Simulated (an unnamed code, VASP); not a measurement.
LiOs2 in VASP and in the unnamed code

The input INCAR:

```
PREC = Accurate ; ENCUT = 520
EDIFF = 1E-6 ; ISMEAR = 0
SIGMA = 0.1 ; LREAL = F
LASPH = T ; NELM = 150
ALGO = Normal ; ISIF = 2
LWAVE = F ; LCHARG = F
ISPIN = 2 ; MAGMOM = 0 1 1
LORBIT = 11 ; LMAXMIX = 4
GGA = PE ; NBANDS = 20
```

The input KPOINTS:

```
regular mesh
0
Gamma
  8 8 8
```

POSCAR

```
LiOs2
1.0
   -1.3664302976      1.8893717630      3.8899834009
    1.3664302976     -1.8893717630      3.8899834009
    1.3664302976      1.8893717630     -3.8899834009
Li Os
1 2
Direct
    0.0000000000      0.0000000000      0.0000000000
    0.6737998574      0.6737998574      0.0000000000
    0.3262001426      0.3262001426      0.0000000000
```

Input for the unnamed code:

```yaml
crystal:
  lattice:
    - [-1.3664302976, 1.889371763, 3.8899834009]
    - [1.3664302976, -1.889371763, 3.8899834009]
    - [1.3664302976, 1.889371763, -3.8899834009]
  atoms:
    - { symbol: Li, position: [0.0, 0.0, 0.0] }
    - { symbol: Os, position: [0.6737998574, 0.6737998574, 0.0], spin: 1.0 }
    - { symbol: Os, position: [0.3262001426, 0.3262001426, 0.0], spin: 1.0 }
basis:
  ecutwfc: 420
kpoints:
  mp_grid: { grid: [8, 8, 8] }
hamiltonian:
  xc: pbe
scf:
  occupations: { method: gaussian, width: 0.1 }
  lower_state_search: "off"
output:
  forces: true
  stress: true
  eigenvalues: true
  populations: true
magnetization:
  spin_polarized: true
```

Change from the starting cell: the structure that the rattled cell fell into.

Alike in both runs: task single point; functional PBE; k mesh 8 × 8 × 8; occupations gaussian, width 0.1 eV; collinear spin.

|  | VASP | unnamed code |
| --- | --- | --- |
| version | VASP 6.6.1 | unnamed code |
| potentials or method | VASP PAW PBE potentials, release 64 (Li_sv, Os) | scalar-relativistic, plane waves, PAW |
| plane-wave cutoff (eV) | 520 | 420 |
| valence electrons in the cell | 19 | 35 |

|  | VASP | unnamed code | unnamed code less VASP |
| --- | --- | --- | --- |
| gap on the k mesh at the Fermi level (eV) | none | none | - |
| rms of the force components (eV/Å) | 0.012 | 0.001 | -0.0108 |
| net moment per atom (μB) | 0.00 | 0.00 | 0.000 |

Atom by atom the forces differ by 0.011 eV/Å (rms over components). A gap of «none» marks a metal or a gap that the smearing closes. VASP's potentials hold 19 valence electrons a cell and the unnamed code's 35, so a difference there can come from the potentials and not from the codes. The unnamed code's warnings: seeded moment not kept.

Neither program's run includes spin-orbit coupling. Noted on VASP's run: the cutoff is under 1.25 times that of the potentials, so the pressure is a little rough.

Cost of the runs:

|  | VASP | unnamed code |
| --- | --- | --- |
| wall time | not given | 12 s |
| run on | 1 core | 1 thread |
| processor | virtual AMD Turin | AMD EPYC 7B13 (Zen 3) |
| launch command | `mpirun -np 1 vasp_std > vasp.out` | `dft run input.yaml --threads 1 --pin off --max-ram 2560MiB --backend cpu --events-out ev --progress --plain --runs-dir out` |

Each time is that of a single run on a shared host, so it is rough. A run may also have computed things that aren't shown. The unnamed code was a development build.
